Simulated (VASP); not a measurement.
# AgBr (Fm-3m) in VASP: a series of runs

AgBr is run at these levels: PBEsol; tasks: elastic constants.

Everything below comes from runs of VASP 6.6.1. Logs are shortened: lines on timing, memory, paths and dates and some standing lists are left out, and cuts for length are marked.

## (1) The cell of the first run

It takes space group Fm-3m (No. 225, cubic). Conventional cell: a = 5.428 Å, b = 5.428 Å, c = 5.428 Å, α = 90.00°, β = 90.00°, γ = 90.00°. Ag (site symmetry m-3m) has 6 Br at 2.71 Å within 3.6 Å. Br (site symmetry m-3m) has 6 Ag at 2.71 Å within 3.6 Å.

## (2) Elastic constants, PBEsol

The input, INCAR:

```
SYSTEM = AgBr
PREC = Accurate
ENCUT = 500
EDIFF = 1E-8
ISMEAR = 0
SIGMA = 0.01
LREAL = .FALSE.
LASPH = .TRUE.
NELM = 120
ALGO = Normal
ISIF = 3
LWAVE = .FALSE.
LCHARG = .TRUE.
GGA = PS
IBRION = 6
NFREE = 2
POTIM = 0.015
NSW = 1
GGA_COMPAT = .FALSE.
```

The input, KPOINTS:

```
regular mesh
0
G
  6 6 6
  0 0 0
```

The input, POSCAR:

```
AgBr
1.0
    0.0000000000      2.7140689236      2.7140689236
    2.7140689236      0.0000000000      2.7140689236
    2.7140689236      2.7140689236      0.0000000000
Ag Br
1 1
Direct
    0.0000000000      0.0000000000      0.0000000000
    0.5000000000      0.5000000000      0.5000000000
```

Potentials or basis: VASP PAW PBE potentials, release 64 (Ag, Br).

Started as:

```
> cat potpaw_PBE.64/Ag/POTCAR potpaw_PBE.64/Br/POTCAR > POTCAR
> mpirun -np 1 vasp_std > vasp.out
```

OUTCAR:

```text
SYSTEM = AgBr
   PREC = Accurate
   ENCUT = 500
   EDIFF = 1E-8
   ISMEAR = 0
   LREAL = .FALSE.
   LASPH = .TRUE.
   NELM = 120
   ISIF = 3
   GGA = PS
   IBRION = 6
   NFREE = 2
   POTIM = 0.015
   NSW = 1

 ion  position               nearest neighbor table
   1  0.000  0.000  0.000-   2 2.71   2 2.71   2 2.71   2 2.71   2 2.71   2 2.71
   2  0.500  0.500  0.500-   1 2.71   1 2.71   1 2.71   1 2.71   1 2.71   1 2.71

  LATTYP: Found a face centered cubic cell.
 ALAT       =     5.4281378472

  Lattice vectors:

 A1 = (   0.0000000000,   2.7140689236,   2.7140689236)
 A2 = (   2.7140689236,   0.0000000000,   2.7140689236)
 A3 = (   2.7140689236,   2.7140689236,   0.0000000000)

Analysis of symmetry for initial positions (statically):
=====================================================================
 Subroutine PRICEL returns:
 Original cell was already a primitive cell.

 Routine SETGRP: Setting up the symmetry group for a
 face centered cubic supercell.

 Subroutine GETGRP returns: Found 48 space group operations
 (whereof 48 operations were pure point group operations)
 out of a pool of 48 trial point group operations.

The static configuration has the point symmetry O_h .

Analysis of symmetry for dynamics (positions and initial velocities):
=====================================================================
 Subroutine PRICEL returns:
 Original cell was already a primitive cell.

 Routine SETGRP: Setting up the symmetry group for a
 face centered cubic supercell.

 Subroutine GETGRP returns: Found 48 space group operations
 (whereof 48 operations were pure point group operations)
 out of a pool of 48 trial point group operations.

The dynamic configuration has the point symmetry O_h .

 Subroutine INISYM returns: Found 48 space group operations
 (whereof 48 operations are pure point group operations),
 and found     1 'primitive' translations

----------------------------------------------------------------------------------------

                                     Primitive cell

  volume of cell :      39.9846

  direct lattice vectors                    reciprocal lattice vectors
     0.000000000  2.714068924  2.714068924    -0.184225240  0.184225240  0.184225240
     2.714068924  0.000000000  2.714068924     0.184225240 -0.184225240  0.184225240
     2.714068924  2.714068924  0.000000000     0.184225240  0.184225240 -0.184225240

  length of vectors
     3.838273081  3.838273081  3.838273081     0.319087476  0.319087476  0.319087476

  position of ions in fractional coordinates (direct lattice)
     0.000000000  0.000000000  0.000000000
     0.500000000  0.500000000  0.500000000

  ion indices of the primitive-cell ions
   primitive index   ion index
                 1           1
                 2           2

----------------------------------------------------------------------------------------

 KPOINTS: regular mesh

Automatic generation of k-mesh.
 Grid dimensions read from file:
 generate k-points for:    6    6    6

 Generating k-lattice:

  Cartesian coordinates                     Fractional coordinates (reciprocal lattice)
    -0.030704207  0.030704207  0.030704207     0.166666667  0.000000000  0.000000000
     0.030704207 -0.030704207  0.030704207     0.000000000  0.166666667  0.000000000
[... 103 lines left out ...]
  Direction    XX          YY          ZZ          XY          YZ          ZX
  --------------------------------------------------------------------------------------
  -------------------------------------------------------------------------------------
  Total        2.4888459      2.4888459      2.4888459     -0.0000000      0.0000000      0.0000000
  in kB       99.7277399     99.7277399     99.7277399     -0.0000000      0.0000000      0.0000000
  external PRESSURE =      99.7277399 kB  Pullay stress =       0.0000000 kB
[... 89 lines left out ...]
  FREE ENERGIE OF THE ION-ELECTRON SYSTEM (eV)
  ---------------------------------------------------
  free  energy   TOTEN  =        -5.4991677443 eV

  energy  without entropy=       -5.4991677443  energy(sigma->0) =       -5.49916774

[... ionic steps 4 to 14 ...]

--------------------------------------- Ionic step       15  -------------------------------------------

 number of electron      18.0000001 magnetization

------------------------ aborting loop because EDIFF is reached ----------------------------------------
[... 67 lines left out ...]
--------------------------------------- Ionic step       17  -------------------------------------------

 number of electron      18.0000003 magnetization

 Free energy of the ion-electron system (eV)
  ---------------------------------------------------
  ext. energy  EPLUGINS =         0.00000000
  ---------------------------------------------------
  free energy    TOTEN  =        -5.54124233 eV

  energy without entropy =       -5.54124233  energy(sigma->0) =       -5.54124233

 E-fermi :   5.8724     XC(G=0): -10.9561

 val. band max:        5.7730149006   @ k =   0.5000   0.0000   0.0000
 cond. band min:       6.3147871739   @ k =   0.0000   0.0000   0.0000
 fundamental gap:      0.5417722733
 Fermi energy:         5.8723905985

 k-point     1 :       0.0000    0.0000    0.0000
  band No.  band energies     occupation
      1     -10.5795      2.00000
      2       2.0697      2.00000
      3       2.0697      2.00000
      4       2.0713      2.00000
      5       2.0754      2.00000
      6       2.0800      2.00000
      7       3.1724      2.00000
      8       3.1724      2.00000
      9       3.1752      2.00000
     10       6.3148      0.00000
     11      15.5264      0.00000
     12      15.5281      0.00000
     13      15.5281      0.00000
[... 354 lines left out ...]
  band No.  band energies     occupation
      1      -9.7770      2.00000
      2      -0.2394      2.00000
      3       0.3854      2.00000
      4       0.5810      2.00000
      5       2.4441      2.00000
      6       2.5666      2.00000
      7       3.0446      2.00000
      8       3.1839      2.00000
      9       4.7545      2.00000
     10       9.1998      0.00000
     11      12.1921      0.00000
     12      13.5565      0.00000
     13      14.2551      0.00000

 [... further k-points ...]

------------------------ aborting loop because EDIFF is reached ----------------------------------------

  FORCE on cell =-STRESS in cart. coord.  units (eV):
  Direction    XX          YY          ZZ          XY          YZ          ZX
  --------------------------------------------------------------------------------------
  -------------------------------------------------------------------------------------
  Total        2.4944556      2.4884290      2.4884290     -0.0000000      0.0000000      0.0000000
  in kB       99.9525189     99.7110333     99.7110333     -0.0000000      0.0000000      0.0000000
  external PRESSURE =      99.7915285 kB  Pullay stress =       0.0000000 kB
[... 17 lines left out ...]
  FREE ENERGIE OF THE ION-ELECTRON SYSTEM (eV)
  ---------------------------------------------------
  free  energy   TOTEN  =        -5.5412423254 eV

  energy  without entropy=       -5.5412423254  energy(sigma->0) =       -5.54124233

 INTERNAL STRAIN TENSORS FROM STRAINED CELLS
 ============================================

 INTERNAL STRAIN TENSOR FOR ION    1 for displacements in x,y,z  (eV/Angst):
          X           Y           Z          XY          YZ          ZX
  --------------------------------------------------------------------------------
  x     0.00000    -0.00000    -0.00000     0.00000    -0.00000    -0.00000
  y     0.00000     0.00000     0.00000    -0.00000     0.00000     0.00000
  z    -0.00000     0.00000     0.00000     0.00000     0.00000     0.00000

 INTERNAL STRAIN TENSORS FROM DISPLACED ATOMS
 ============================================

 INTERNAL STRAIN TENSOR FOR ION    1 for displacements in x,y,z  (eV/Angst):
          X           Y           Z          XY          YZ          ZX
  --------------------------------------------------------------------------------
  x     0.00000     0.00000     0.00000     0.00000     0.00000     0.00000
  y     0.00000     0.00000     0.00000     0.00000     0.00000     0.00000
  z     0.00000     0.00000     0.00000     0.00000     0.00000     0.00000

 INTERNAL STRAIN TENSOR FOR ION    2 for displacements in x,y,z  (eV/Angst):
          X           Y           Z          XY          YZ          ZX
  --------------------------------------------------------------------------------
  x     0.00000     0.00000     0.00000     0.00000     0.00000     0.00000
  y     0.00000     0.00000     0.00000     0.00000     0.00000     0.00000
  z     0.00000     0.00000     0.00000     0.00000     0.00000     0.00000

 Eigenvectors and eigenvalues of the dynamical matrix
 ----------------------------------------------------

   1 f  =    4.015374 THz    25.229341 2PiTHz  133.938469 cm-1    16.606246 meV
             X         Y         Z           dx          dy          dz
      0.000000  0.000000  0.000000     0.000000    0.652735    0.000000
      2.714069  2.714069  2.714069     0.000000   -0.757586    0.000000
[... 21 lines left out ...]
   6 f/i=    0.002134 THz     0.013406 2PiTHz    0.071173 cm-1     0.008824 meV
             X         Y         Z           dx          dy          dz
      0.000000  0.000000  0.000000     0.000000    0.000000    0.757586
      2.714069  2.714069  2.714069     0.000000    0.000000    0.652735

--------------------------------------------------------------------------------------------------------

 ELASTIC MODULI CONTR FROM IONIC RELAXATION (kBar)
 Direction    XX          YY          ZZ          XY          YZ          ZX
 --------------------------------------------------------------------------------
 XX           0.0000      0.0000      0.0000      0.0000      0.0000      0.0000
 YY           0.0000      0.0000      0.0000      0.0000      0.0000      0.0000
 ZZ           0.0000      0.0000      0.0000      0.0000      0.0000      0.0000
 XY           0.0000      0.0000      0.0000      0.0000      0.0000      0.0000
 YZ           0.0000      0.0000      0.0000      0.0000      0.0000      0.0000
 ZX           0.0000      0.0000      0.0000      0.0000      0.0000      0.0000
 --------------------------------------------------------------------------------

 TOTAL ELASTIC MODULI (kBar)
 Direction    XX          YY          ZZ          XY          YZ          ZX
 --------------------------------------------------------------------------------
 XX        1617.2157    564.5152    564.5152      0.0000     -0.0000      0.0000
 YY         564.5152   1617.2157    564.5152     -0.0000     -0.0000      0.0000
 ZZ         564.5152    564.5152   1617.2157     -0.0000     -0.0000     -0.0000
 XY           0.0000     -0.0000     -0.0000     17.4081     -0.0000     -0.0000
 YZ          -0.0000     -0.0000     -0.0000     -0.0000     17.4081      0.0000
 ZX           0.0000      0.0000     -0.0000     -0.0000      0.0000     17.4081
 --------------------------------------------------------------------------------
```

It took 2.3 min on 1 thread of Intel Xeon 6975P-C (Granite Rapids), shared host; peak memory 0.21 GiB.

Results:

* Elastic constants C11, C12, C44: 172, 66, 2 GPa
* Voigt bulk modulus: 102 GPa
* Highest phonon frequency at Γ, LO-TO splitting left out: 134 cm⁻¹

Phonon frequencies in cm⁻¹ (negative: imaginary):
| q point | frequencies |
| --- | --- |
| (0.000, 0.000, 0.000) | 0 0 0 134 134 134 |

Elastic tensor in Voigt notation (GPa, in the Cartesian axes of the cell as first typed):
```
172  66  66   0   0   0
 66 172  66   0   0   0
 66  66 172   0   0   0
  0   0   0   2   0   0
  0   0   0   0   2   0
  0   0   0   0   0   2
```

Clamped-ion elastic tensor (GPa):
```
172  66  66   0   0   0
 66 172  66   0   0   0
 66  66 172   0   0   0
  0   0   0   2   0   0
  0   0   0   0   2   0
  0   0   0   0   0   2
```

Pressure term: the cell is under a pressure of 10.0 GPa, the mean of the first three numbers on the first "in kB" line of OUTCAR. By convention, VASP's IBRION = 6 tables give the curvature of the energy in logarithmic strain, while the moduli and stability follow from the slopes of stress against strain. In a stressed cell the two differ by the pressure in the nine constants of the upper-left block (C11, C12, …, C33). So 10.0 GPa was added to those nine, and the others, such as C44, are unchanged. That makes C11 172 GPa in place of 162, and the Voigt bulk modulus 102 GPa in place of 92. The table in the OUTCAR excerpt is as VASP printed it.

Caveat: the cell is under stress, which shifts elastic constants; the PAW data sets were made with another functional, which shifts forces and pressure a little.

(Part 1 of 2 ends here.)
